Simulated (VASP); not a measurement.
## MgSe: single point with PBE

Crystal: MgSe.

```
CELL_PARAMETERS angstrom
4.49026 0.00000 0.00000
-2.24513 3.88868 0.00000
0.00000 0.00000 2.75881
ATOMIC_POSITIONS crystal
Mg 0.00000 0.00000 0.00000
Se 0.66667 0.33333 0.50000
```

- Program: VASP 6.6.1
- Task: single point
- Functional: PBE
- Potentials or basis: VASP PAW PBE potentials, release 64 (Mg, Se)
- Cutoff: 600 eV
- k mesh: 7 × 7 × 10
- Occupations: gaussian, width 0.018 eV
- Spin: no spin polarisation

```
Pressure               : 2.7 GPa
Band gap on the k mesh : zero (bands 4 and 5 overlap by 2.54 eV)
```

Stress tensor (GPa, compression positive):
```
-1.90  0.00  0.00
 0.00 -1.90  0.00
 0.00  0.00 11.80
```

Levels at points of the mesh, in eV from the Fermi level:
| k point | band 1 | band 2 | band 3 | band 4 | band 5 | band 6 | band 7 | band 8 | band 9 |
| --- | --- | --- | --- | --- | --- | --- | --- | --- | --- |
| (0.00, 0.00, 0.00) | -15.39 | -4.37 | -4.37 | -2.62 | 2.17 | 2.17 | 2.21 | 4.96 | 8.54 |
| (0.00, 0.00, 0.50) | -12.73 | -7.21 | -2.00 | -2.00 | 1.03 | 3.41 | 4.53 | 4.53 | 6.04 |

It took 33 s on 1 thread of Intel Xeon 8259CL, with other jobs on the host, peak memory 0.2 GiB.

Caveat: the stress differs along the axes, from -2 to 12 GPa.
